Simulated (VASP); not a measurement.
ScBSb3, 10 atoms in the cell. Symmetry: R-3, No. 148, trigonal system. Conventional cell: a = 7.603 Å, b = 7.603 Å, c = 13.349 Å, α = 90.00°, β = 90.00°, γ = 120.00°. Sc (site symmetry 3) has 1 B at 2.43 Å and 9 Sb at 3.07 to 3.22 Å within 3.3 Å. B (site symmetry 3) has 1 B at 1.65 Å within 2.2 Å. Within 3.4 Å of Sb (site symmetry 1) lie 2 B at 2.42 to 3.10 Å and 3 Sc at 3.07 to 3.22 Å and 4 Sb at 3.11 to 3.31 Å. 

```yaml
Program: VASP 6.6.1
Task: single point
Functional: PBE
Potentials_or_basis: VASP PAW PBE potentials, release 64 (Sc_sv, B, Sb)
Cutoff: 520 eV
k_mesh: 6 × 6 × 6
Occupations: gaussian, width 0.1 eV
Spin: no spin polarisation
Dipole_correction: no
Further_INCAR_settings: ALGO = Normal; EDIFF = 1e-06; NBANDS = 40
```

Potentials or basis: VASP PAW PBE potentials, release 64 (Sc_sv, B, Sb).

Launch:

```console
$ cat potpaw_PBE.64/Sc_sv/POTCAR potpaw_PBE.64/B/POTCAR potpaw_PBE.64/Sb/POTCAR > POTCAR
$ mpirun -np 1 vasp_std > vasp.out
```

Hardware: 1 thread of Intel(R) Xeon(R) 6975P-C (Granite Rapids) (shared host).

Task: Estimate the wall time of this run.

Result: It took 4.5 min on 1 thread of Intel(R) Xeon(R) 6975P-C (Granite Rapids), on a shared host, peak memory 0.51 GiB. Counts: scf iterations 15, k points 40.
